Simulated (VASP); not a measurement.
# MoS2 in VASP: single point with LDA

Aim: the single point of MoS2 with LDA.

Everything below comes from runs of VASP 6.6.1. Logs are shortened: lines on timing, memory, paths and dates and some standing lists are left out, and cuts for length are marked.

## 1. The cell of the first run

The cell holds a slab with vacuum, 3 atoms: a = 3.120 Å, b = 3.120 Å, c = 24.874 Å, α = 90.00°, β = 90.00°, γ = 120.00°.

## 2. Single point, LDA

INCAR reads:

```
SYSTEM = MoS2
ALGO = Normal ; DIPOL = 0.5 0.5 0.653
EDIFF = 1E-6 ; ENCUT = 400
GGA = CA ; GGA_COMPAT = .False.
IDIPOL = 3 ; ISIF = 2
ISMEAR = 0 ; LASPH = .True.
LCHARG = .False. ; LDIPOL = .True.
LREAL = .False. ; LWAVE = .False.
NBANDS = 20 ; NELM = 120
NELMDL = -8 ; PREC = Accurate
SIGMA = 0.04
```

KPOINTS reads:

```
k-points
0
Gamma
  12 12 1
  0 0 0
```

POSCAR reads:

```
MoS2
1.0
    3.1200735913      0.0000000000      0.0000000000
   -1.5600367957      2.7020629918      0.0000000000
    0.0000000000      0.0000000000     24.8740814697
S Mo
2 1
Direct
    0.3333333333      0.6666666667      0.5898090763
    0.3333333333      0.6666666667      0.7162474987
    1.0000000000      0.0000000000      0.6540211337
```

Potentials or basis: VASP PAW LDA potentials, release 64 (S, Mo_sv).

The run is started by

```
cat potpaw_LDA.64/S/POTCAR potpaw_LDA.64/Mo_sv/POTCAR > POTCAR
mpirun -np 1 vasp_std > vasp.out
```

OUTCAR:

```text
SYSTEM = MoS2
   EDIFF = 1E-6
   ENCUT = 400
   GGA = CA
   ISIF = 2
   ISMEAR = 0
   LASPH = .True.
   LREAL = .False.
   NELM = 120
   NELMDL = -8
   PREC = Accurate

 ion  position               nearest neighbor table
   1  0.333  0.667  0.590-   3 2.41   3 2.41   3 2.41
   2  0.333  0.667  0.716-   3 2.38   3 2.38   3 2.38
   3  0.000  0.000  0.654-   2 2.38   2 2.38   2 2.38   1 2.41   1 2.41   1 2.41

  LATTYP: Found a hexagonal cell.
 ALAT       =     3.1200735913
 C/A-ratio  =     7.9722739679

  Lattice vectors:

 A1 = (   3.1200735913,   0.0000000000,   0.0000000000)
 A2 = (  -1.5600367957,   2.7020629918,   0.0000000000)
 A3 = (   0.0000000000,   0.0000000000,  24.8740814697)

Analysis of symmetry for initial positions (statically):
=====================================================================
 Subroutine PRICEL returns:
 Original cell was already a primitive cell.

 Routine SETGRP: Setting up the symmetry group for a
 hexagonal supercell.

 Subroutine GETGRP returns: Found  6 space group operations
 (whereof  6 operations were pure point group operations)
 out of a pool of 24 trial point group operations.

The static configuration has the point symmetry C_3v.

Analysis of symmetry for dynamics (positions and initial velocities):
=====================================================================
 Subroutine PRICEL returns:
 Original cell was already a primitive cell.

 Routine SETGRP: Setting up the symmetry group for a
 hexagonal supercell.

 Subroutine GETGRP returns: Found  6 space group operations
 (whereof  6 operations were pure point group operations)
 out of a pool of 24 trial point group operations.

The dynamic configuration has the point symmetry C_3v.

 Subroutine INISYM returns: Found  6 space group operations
 (whereof  6 operations are pure point group operations),
 and found     1 'primitive' translations

----------------------------------------------------------------------------------------

                                     Primitive cell

  volume of cell :     209.7043

  direct lattice vectors                    reciprocal lattice vectors
     3.120073591  0.000000000  0.000000000     0.320505261  0.185043799  0.000000000
    -1.560036796  2.702062992  0.000000000     0.000000000  0.370087597  0.000000000
     0.000000000  0.000000000 24.874081470     0.000000000  0.000000000  0.040202490

  length of vectors
     3.120073591  3.120073591 24.874081470     0.370087597  0.370087597  0.040202490

  position of ions in fractional coordinates (direct lattice)
     0.333333333  0.666666667  0.589809076
     0.333333333  0.666666667  0.716247499
     0.000000000  0.000000000  0.654021134

  ion indices of the primitive-cell ions
   primitive index   ion index
                 1           1
                 2           2
                 3           3

----------------------------------------------------------------------------------------

 KPOINTS: k-points

Automatic generation of k-mesh.
 Grid dimensions read from file:
 generate k-points for:   12   12    1

 Generating k-lattice:

  Cartesian coordinates                     Fractional coordinates (reciprocal lattice)
     0.026708772  0.015420317  0.000000000     0.083333333  0.000000000  0.000000000
     0.000000000  0.030840633  0.000000000     0.000000000  0.083333333  0.000000000
     0.000000000  0.000000000  0.040202490     0.000000000  0.000000000  1.000000000

  Length of vectors
     0.030840633  0.030840633  0.040202490

  Shift w.r.t. Gamma in fractional coordinates (k-lattice)
     0.000000000  0.000000000  0.000000000

 Subroutine IBZKPT returns following result:
 ===========================================

 Found     19 irreducible k-points:

 Following reciprocal coordinates:
            Coordinates               Weight
  0.000000  0.000000  0.000000      1.000000
  0.083333  0.000000  0.000000      6.000000
  0.166667  0.000000  0.000000      6.000000
  0.250000  0.000000  0.000000      6.000000
  0.333333 -0.000000  0.000000      6.000000
  0.416667  0.000000  0.000000      6.000000
[... 11 lines left out ...]
  0.333333  0.250000  0.000000     12.000000
  0.333333  0.333333  0.000000      2.000000
   k-points           NKPTS =     19   k-points in BZ     NKDIM =     19   number of bands    NBANDS=     20
   number of dos      NEDOS =    301   number of ions     NIONS =      3
   total plane-waves  NPLWV =  64800
   dimension x,y,z NGX =    20 NGY =   20 NGZ =  162
   dimension x,y,z NGXF=    40 NGYF=   40 NGZF=  324
   ions per type =               2   1
   NGX,Y,Z   is equivalent  to a cutoff of  10.66, 10.66, 10.83 a.u.
   NGXF,Y,Z  is equivalent  to a cutoff of  21.31, 21.31, 21.65 a.u.
 SYSTEM =  MoS2
   PREC   = accura    normal or accurate (medium, high low for compatibility)
   ISTART =      0    job   : 0-new  1-cont  2-samecut
   ICHARG =      2    charge: 1-file 2-atom 10-const
   ISPIN  =      1    spin polarized calculation?
   LNONCOLLINEAR =      F non collinear calculations
   LSORBIT =      F    spin-orbit coupling
   LASPH  =      T    aspherical Exc in radial PAW
   ENCUT  =  400.0 eV  29.40 Ry    5.42 a.u.   5.09  5.09 40.56*2*pi/ulx,y,z
   NELM   =    120;   NELMIN=  2; NELMDL= -8     # of ELM steps
   EDIFF  = 0.1E-05   stopping-criterion for ELM
   LREAL  =      F    real-space projection
   EDIFFG = 0.1E-04   stopping-criterion for IOM
   NSW    =      0    number of steps for IOM
   IBRION =     -1    ionic relax: 0-MD 1-quasi-New 2-CG
   NFREE  =      0    steps in history (QN), initial steepest desc. (CG)
   ISIF   =      2    stress and relaxation
   ISYM   =      2    0-nonsym 1-usesym 2-fastsym
   POTIM  = 0.5000    time-step for ionic-motion
   TEBEG  =    0.0;   TEEND  =   0.0 temperature during run
   PSTRESS=    0.0 pullay stress
   NELECT =      26.0000    total number of electrons
   NUPDOWN=      -1.0000    fix difference up-down
   EMIN   =  10.00;   EMAX   =-10.00  energy-range for DOS
   EFERMI =   0.00;   METHOD = LEGACY
   ISMEAR =     0;   SIGMA  =   0.04  broadening in eV -4-tet -1-fermi 0-gaus
   EFERMI_NEDOS =   21; number of points for ismear=-14 and -15
   IALGO  =     38    algorithm
   IMIX   =      4    mixing-type and parameters
     AMIX     =   0.40;   BMIX     =  1.00
     AMIX_MAG =   1.60;   BMIX_MAG =  1.00
  volume/ion in A,a.u.               =      69.90       471.72
  Fermi-wavevector in a.u.,A,eV,Ry     =   0.816326  1.542632  9.066755  0.666388
  Thomas-Fermi vector in A             =   1.926574
   LORBIT       =      0    0 simple, 1 ext, 2 COOP (PROOUT), +10 PAW based schemes
   GGA     = CA    functional components
   LHFCALC =     F    Hartree Fock is set to
   AEXX    =    0.0000 exact exchange contribution
   IVDW    =     0    specifies the selected vdW correction
   LEPSILON=     F    determine dielectric tensor
   LRPA    =     F    only Hartree local field effects (RPA)
 non-spin polarized calculation
 Gauss-broadening in eV      SIGMA  =   0.04
  energy-cutoff  :      400.00
  volume of cell :      209.70
 maximum number of plane-waves:      3847
   NGX = 11   NGY = 11   NGZ = 81

 dipolmoment           0.000000      0.000000     -0.001507 electrons x Angstroem

 number of electron      26.0000011 magnetization

 dipolmoment           0.000000      0.000000      0.001803 electrons x Angstroem

 Free energy of the ion-electron system (eV)
  ---------------------------------------------------
  ext. energy  EPLUGINS =         0.00000000
  ---------------------------------------------------
  free energy    TOTEN  =       -24.34885856 eV

  energy without entropy =      -24.34885856  energy(sigma->0) =      -24.34885856

 E-fermi :  -2.5578     XC(G=0):  -3.2146

 val. band max:       -2.8527855924   @ k =   0.3333   0.3333   0.0000
 cond. band min:      -0.9805948636   @ k =   0.1667   0.1667   0.0000
 fundamental gap:      1.8721907288
 Fermi energy:        -2.5577900722

 k-point     1 :       0.0000    0.0000    0.0000
  band No.  band energies     occupation
      1     -63.2803      2.00000
      2     -37.6724      2.00000
      3     -37.3722      2.00000
      4     -37.3722      2.00000
      5     -17.0490      2.00000
      6     -15.7212      2.00000
[... 12 lines left out ...]
     19       2.8908      0.00000
     20       3.3913      0.00000

 k-point     2 :       0.0833    0.0000    0.0000
  band No.  band energies     occupation
      1     -63.2769      2.00000
      2     -37.6660      2.00000
      3     -37.4041      2.00000
      4     -37.3794      2.00000
      5     -16.9366      2.00000
      6     -15.6737      2.00000
[... 12 lines left out ...]
     19       3.0329      0.00000
     20       3.5598      0.00000

 k-point     3 :       0.1667    0.0000    0.0000
  band No.  band energies     occupation
      1     -63.2678      2.00000
      2     -37.6488      2.00000
      3     -37.4909      2.00000
      4     -37.3991      2.00000
      5     -16.6163      2.00000
      6     -15.5385      2.00000
[... 12 lines left out ...]
     19       3.4416      0.00000
     20       3.9917      0.00000

 k-point     4 :       0.2500    0.0000    0.0000
  band No.  band energies     occupation
      1     -63.2552      2.00000
      2     -37.6254      2.00000
      3     -37.6075      2.00000
      4     -37.4258      2.00000
      5     -16.1394      2.00000
      6     -15.3386      2.00000
[... 12 lines left out ...]
     19       4.0617      0.00000
     20       4.6767      0.00000

 k-point     5 :       0.3333   -0.0000    0.0000
  band No.  band energies     occupation
      1     -63.2426      2.00000
      2     -37.7224      2.00000
      3     -37.6014      2.00000
      4     -37.4524      2.00000
      5     -15.5989      2.00000
      6     -15.1160      2.00000
[... 12 lines left out ...]
     19       4.6663      0.00000
     20       5.1086      0.00000

 k-point     6 :       0.4167    0.0000    0.0000
  band No.  band energies     occupation
      1     -63.2333      2.00000
      2     -37.8050      2.00000
      3     -37.5839      2.00000
      4     -37.4719      2.00000
      5     -15.1462      2.00000
      6     -14.9302      2.00000
[... 12 lines left out ...]
     19       4.8741      0.00000
     20       5.1427      0.00000

 k-point     7 :       0.5000    0.0000    0.0000
  band No.  band energies     occupation
      1     -63.2300      2.00000
      2     -37.8351      2.00000
      3     -37.5776      2.00000
      4     -37.4790      2.00000
      5     -14.9717      2.00000
      6     -14.8473      2.00000
[... 12 lines left out ...]
     19       4.9971      0.00000
     20       5.4374      0.00000
[... 162 lines left out ...]
 k-point    15 :       0.3333    0.1667    0.0000
  band No.  band energies     occupation
      1     -63.2300      2.00000
      2     -37.7774      2.00000
      3     -37.5777      2.00000
      4     -37.5397      2.00000
      5     -14.9906      2.00000
      6     -14.8339      2.00000
[... 12 lines left out ...]
     19       5.7901      0.00000
     20       5.9009      0.00000

 k-point    16 :       0.4167    0.1667    0.0000
  band No.  band energies     occupation
      1     -63.2270      2.00000
      2     -37.7973      2.00000
      3     -37.5721      2.00000
      4     -37.5522      2.00000
      5     -14.8479      2.00000
      6     -14.7446      2.00000
[... 12 lines left out ...]
     19       6.2873      0.00000
     20       6.4226      0.00000

 k-point    17 :       0.2500    0.2500    0.0000
  band No.  band energies     occupation
      1     -63.2300      2.00000
      2     -37.7501      2.00000
      3     -37.5777      2.00000
      4     -37.5681      2.00000
      5     -14.9974      2.00000
      6     -14.8286      2.00000
[... 12 lines left out ...]
     19       5.6166      0.00000
     20       5.8715      0.00000

 k-point    18 :       0.3333    0.2500    0.0000
  band No.  band energies     occupation
      1     -63.2253      2.00000
      2     -37.7555      2.00000
      3     -37.6144      2.00000
      4     -37.5689      2.00000
      5     -14.7798      2.00000
      6     -14.6785      2.00000
[... 12 lines left out ...]
     19       5.4224      0.00000
     20       6.4386      0.00000

 k-point    19 :       0.3333    0.3333    0.0000
  band No.  band energies     occupation
      1     -63.2236      2.00000
      2     -37.7201      2.00000
      3     -37.6695      2.00000
      4     -37.5658      2.00000
      5     -14.7149      2.00000
      6     -14.6034      2.00000
[... 12 lines left out ...]
     19       4.6772      0.00000
     20       6.7101      0.00000

------------------------ aborting loop because EDIFF is reached ----------------------------------------

 vacuum level on the upper side and lower side of the slab       (xc-potential included)         0.011        -0.027

  FORCE on cell =-STRESS in cart. coord.  units (eV):
  Direction    XX          YY          ZZ          XY          YZ          ZX
  --------------------------------------------------------------------------------------
  -------------------------------------------------------------------------------------
  Total       -0.4263970     -0.4263970     -1.2312112      0.0000000      0.0000000     -0.0000000
  in kB       -3.2577473     -3.2577473     -9.4066669      0.0000000      0.0000000     -0.0000000
  external PRESSURE =      -5.3073871 kB  Pullay stress =       0.0000000 kB

 VOLUME and BASIS-vectors are now :
 -----------------------------------------------------------------------------
  energy-cutoff  :      400.00
  volume of cell :      209.70
      direct lattice vectors                 reciprocal lattice vectors
     3.120073591  0.000000000  0.000000000     0.320505261  0.185043799  0.000000000
    -1.560036796  2.702062992  0.000000000     0.000000000  0.370087597  0.000000000
     0.000000000  0.000000000 24.874081470     0.000000000  0.000000000  0.040202490

 POSITION                                       TOTAL-FORCE (eV/Angst)
 -----------------------------------------------------------------------------------
     -0.00000      1.80138     14.67096         0.000000     -0.000000      0.735004
     -0.00000      1.80138     17.81600        -0.000000      0.000000      0.024862
      0.00000      0.00000     16.26817         0.000000     -0.000000     -0.759866
 -----------------------------------------------------------------------------------
    total drift:                               -0.000000      0.000000      0.000257

  FREE ENERGIE OF THE ION-ELECTRON SYSTEM (eV)
  ---------------------------------------------------
  free  energy   TOTEN  =       -24.3488585639 eV

  energy  without entropy=      -24.3488585639  energy(sigma->0) =      -24.34885856

 vacuum level on the upper side and lower side of the slab         3.280         3.242
```

Run time: 68 s. Hardware: 1 thread of Intel Xeon 8481C, shared host; peak memory 0.22 GiB.

Results:

```yaml
Free_energy: -24.3489 eV
Largest_force: 0.760 eV/Å
Band_gap_on_the_k_mesh: 1.87 eV (least direct gap 1.90 eV)
```

Forces on the atoms (eV/Å):
```
S    0.000  0.000  0.735
S    0.000  0.000  0.025
Mo   0.000  0.000 -0.760
```

Levels at points of the mesh, in eV from the valence-band top:
```csv
k point,band 10,band 11,band 12,band 13,band 14,band 15,band 16,band 17
"(0.00, 0.00, 0.00)",-1.96,-1.37,-1.37,-0.19,2.91,2.91,3.20,3.20
"(0.50, 0.00, 0.00)",-3.15,-1.99,-0.79,-0.65,2.48,2.94,3.92,4.47
```
